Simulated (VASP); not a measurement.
NbGeAs, 6 atoms in the cell. Symmetry: Pm, No. 6, monoclinic system. The conventional cell has a = 3.592 Å, b = 3.592 Å, c = 7.971 Å, α = 90.00°, β = 90.00°, γ = 90.00°. Nb (site symmetry m) has 5 As at 2.74 to 2.77 Å and 4 Ge at 2.75 Å and 4 Nb at 3.59 Å within 3.6 Å. Within 3.6 Å of Nb (site symmetry m) lie 5 As at 2.72 to 2.77 Å and 4 Ge at 2.74 to 2.77 Å and 4 Nb at 3.59 Å. Ge (site symmetry m) has 4 Ge at 2.54 Å and 4 Nb at 2.74 to 2.77 Å within 3.4 Å. Ge (site symmetry m) has 4 Ge at 2.54 Å and 4 Nb at 2.75 Å within 3.4 Å. As (site symmetry m) has 5 Nb at 2.72 to 2.77 Å and 8 As at 3.08 to 3.59 Å and 4 Ge at 3.60 Å within 3.6 Å. As (site symmetry m) has 5 Nb at 2.74 to 2.77 Å and 8 As at 3.08 to 3.59 Å and 4 Ge at 3.60 Å within 3.6 Å. 

| Property | Result |
| --- | --- |
| Program | VASP 6.6.1 |
| Task | single point |
| Functional | PBEsol |
| Potentials or basis | VASP PAW PBE potentials, release 64 (Nb_sv, Ge_d, As) |
| Cutoff | 520 eV |
| k mesh | 5 × 5 × 3 |
| Occupations | gaussian, width 0.1 eV |
| Spin | no spin polarisation |
| Dipole correction | no |
| Further INCAR settings | ALGO = Normal; EDIFF = 1e-06; NBANDS = 41 |

Potentials or basis: VASP PAW PBE potentials, release 64 (Nb_sv, Ge_d, As).

Run with:

```sh
$ cat potpaw_PBE.64/Nb_sv/POTCAR potpaw_PBE.64/Ge_d/POTCAR potpaw_PBE.64/As/POTCAR > POTCAR
$ mpirun -np 1 vasp_std > vasp.out
```

Hardware: 1 thread of AMD EPYC 9R45 96-Core Processor (Zen 5), on a shared host.

How long does it take, and how much memory?

Run time: 66 s on 1 thread of AMD EPYC 9R45 96-Core Processor (Zen 5), with other jobs on the host, peak memory 0.22 GiB. Counts: scf iterations 14, k points 24.
